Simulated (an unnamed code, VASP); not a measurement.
**GaSb in VASP and in the unnamed code**

```
Ga Sb
1.0
    -0.02455    3.03739    3.03739
     3.03739   -0.02455    3.03739
     3.03739    3.03739   -0.02455
Ga Sb
1 1
Direct
  0.99937 0.99937 0.99937
  0.25063 0.25063 0.25063
```

Alike in both runs: task single point; functional PBEsol; k mesh 12 × 12 × 12; occupations gaussian, width 0.01 eV; no spin polarisation.

```csv
,VASP,unnamed code
version,VASP 6.6.1,unnamed code
potentials or method,"VASP PAW PBE potentials, release 64 (Ga_d, Sb), cutoff 500 eV","scalar-relativistic, plane waves, PAW"
valence electrons in the cell,18,28
```

```csv
,VASP,unnamed code,unnamed code less VASP
gap on the k mesh at the Fermi level (eV),0.07,0.07,+0.004
least direct gap on the mesh (eV),0.07,0.07,+0.004
pressure (GPa),0.4,0.3,-0.09
"traceless stress, the component that is largest in VASP (GPa)",0.31,0.31,0.000
```

VASP's potentials were made for PBE, not for PBEsol. With one functional, cell and mesh, what is left measures potentials, basis and numerics. VASP's potentials hold 18 valence electrons a cell and the unnamed code's 28, so a difference there can come from the potentials and not from the codes.

Spin-orbit coupling is off throughout.

Run times:

|  | VASP | unnamed code |
| --- | --- | --- |
| wall time | not given | 2.8 s |
| run on | 1 core | 4 threads |
| processor | Intel Xeon 6975P-C | Intel Xeon 6975P-C (Granite Rapids) |
| launch command | `mpirun -np 1 vasp_std > vasp.out` | `dft run input.yaml --threads 4 --pin off --max-ram 8192MiB --backend cpu --events-out ev --progress --plain --runs-dir out` |

Each time is that of a single run on a host shared with other jobs, which can slow it. A time includes anything else that the run computed. The unnamed code was a development build. These times show the scale of the cost.
